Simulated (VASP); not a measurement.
Write the native input for VASP 6.6.1 that does the following.

- Task: single point
- Functional: HSE06
- Potentials or basis: VASP PAW PBE potentials, release 64 (Na_pv, Mg, Br)
- Cutoff: 520 eV
- k mesh: 4 × 4 × 4
- Occupations: gaussian, width 0.01 eV
- Spin: no spin polarisation
- Dipole correction: no
- Grid for exact exchange (PRECFOCK): Fast
- Further INCAR settings: ALGO = Normal; EDIFF = 1e-06; NBANDS = 23
- Share of exact exchange: 0.25
- Screening parameter: 0.2079 1/Å

The system is NaMgBr3.

```
Na Mg Br
1.0
     5.26880    0.00000    0.00000
     0.00000    5.26880    0.00000
     0.00000    0.00000    5.26880
Na Mg Br
1 1 3
Direct
  0.00000 0.00000 0.00000
  0.50000 0.50000 0.50000
  0.50000 0.50000 0.00000
  0.50000 0.00000 0.50000
  0.00000 0.50000 0.50000
```

These files were run (other wordings do the same):

POSCAR

```
NaMgBr3
1.0
    5.2688030709      0.0000000000      0.0000000000
    0.0000000000      5.2688030709      0.0000000000
    0.0000000000      0.0000000000      5.2688030709
Na Mg Br
1 1 3
Direct
    0.0000000000      0.0000000000      0.0000000000
    0.5000000000      0.5000000000      0.5000000000
    0.5000000000      0.5000000000      0.0000000000
    0.5000000000      0.0000000000      0.5000000000
    0.0000000000      0.5000000000      0.5000000000
```

INCAR.step1

```
ALGO     = Normal         # electronic algorithm
EDIFF    = 1E-5           # SCF threshold, eV
ENCUT    = 520            # plane-wave cutoff, eV
GGA      = PE             # functional
ISIF     = 2              # what is computed and relaxed
ISMEAR   = 0              # smearing method
LASPH    = T              # aspherical terms in the spheres
LCHARG   = F              # write CHGCAR
LREAL    = F              # projectors in reciprocal space
LWAVE    = T              # write WAVECAR
NBANDS   = 23             # bands
NELM     = 60             # most SCF steps
PREC     = Accurate       # precision mode
SIGMA    = 0.01           # smearing width, eV
```

INCAR.step2

```
ALGO     = Normal         # electronic algorithm
EDIFF    = 1E-6           # SCF threshold, eV
ENCUT    = 520            # plane-wave cutoff, eV
GGA      = PE             # functional
HFSCREEN = 0.2079         # screening, 1/A
ISIF     = 2              # what is computed and relaxed
ISMEAR   = 0              # smearing method
ISTART   = 1            
LASPH    = T              # aspherical terms in the spheres
LCHARG   = F              # write CHGCAR
LHFCALC  = T              # exact exchange
LREAL    = F              # projectors in reciprocal space
LWAVE    = F              # write WAVECAR
NBANDS   = 23             # bands
NELM     = 60             # most SCF steps
PREC     = Accurate       # precision mode
PRECFOCK = Fast         
SIGMA    = 0.01           # smearing width, eV
```

KPOINTS

```
k-points
0
Gamma
  4 4 4
```

Potentials or basis: VASP PAW PBE potentials, release 64 (Na_pv, Mg, Br).

Launch:

```bash
$ cat potpaw_PBE.64/Na_pv/POTCAR potpaw_PBE.64/Mg/POTCAR potpaw_PBE.64/Br/POTCAR > POTCAR
$ cp INCAR.step1 INCAR
$ mpirun -np 1 vasp_std > vasp.out
$ cp INCAR.step2 INCAR
$ mpirun -np 1 vasp_std > vasp.out
```

It gave:

- Pressure: 0.0 GPa
- Band gap on the k mesh: 3.99 eV (least direct gap 4.53 eV)

Caveat: the PAW data sets were made with another functional, which shifts forces and pressure a little.

Run time: 34 min on 1 thread of AMD EPYC (Zen 3), on a shared host, peak memory 0.35 GiB.
